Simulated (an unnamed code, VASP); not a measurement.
# Two plane-wave programs on HfS2

```
Hf S
1.0
     3.51289    0.00000    0.00000
    -1.75645    3.04226    0.00000
     0.00000    0.00000   23.78001
Hf S
2 4
Direct
  0.00000 0.00000 0.25526
  0.66667 0.33333 0.54668
  0.33333 0.66667 0.32128
  0.33333 0.66667 0.18923
  0.33333 0.66667 0.61270
  0.33333 0.66667 0.48066
```

Alike in both runs: task single point; functional PBE; dispersion D3(BJ); k mesh 9 × 9 × 1; occupations gaussian, width 0.05 eV; no spin polarisation.

```csv
,VASP,unnamed code
version,VASP 6.6.1,unnamed code
potentials or method,"VASP PAW PBE potentials, release 64 (Hf_pv, S)","scalar-relativistic, plane waves, PAW"
plane-wave cutoff (eV),400,420
valence electrons in the cell,44,76
```

The unnamed code gave:

* gap on the k mesh at the Fermi level (eV): 0.91
* rms of the force components (eV/Å): 0.016

Problem. Which values does VASP return?

Solution. gap on the k mesh at the Fermi level (eV): 0.92; rms of the force components (eV/Å): 0.028.

VASP's potentials hold 44 valence electrons a cell and the unnamed code's 76, so a difference there can come from the potentials and not from the codes.

Spin-orbit coupling is off throughout.

Time and hardware:

- unnamed code: 65 s of wall time on 1 thread of an Arm Neoverse V2, started by `dft run input.yaml --threads 1 --pin off --max-ram 3072MiB --backend cpu --events-out ev --progress --plain --runs-dir out`.

Each time is that of a single run on a host shared with other jobs, which can slow it. A run may also have computed things that aren't shown. The unnamed code was a development build.
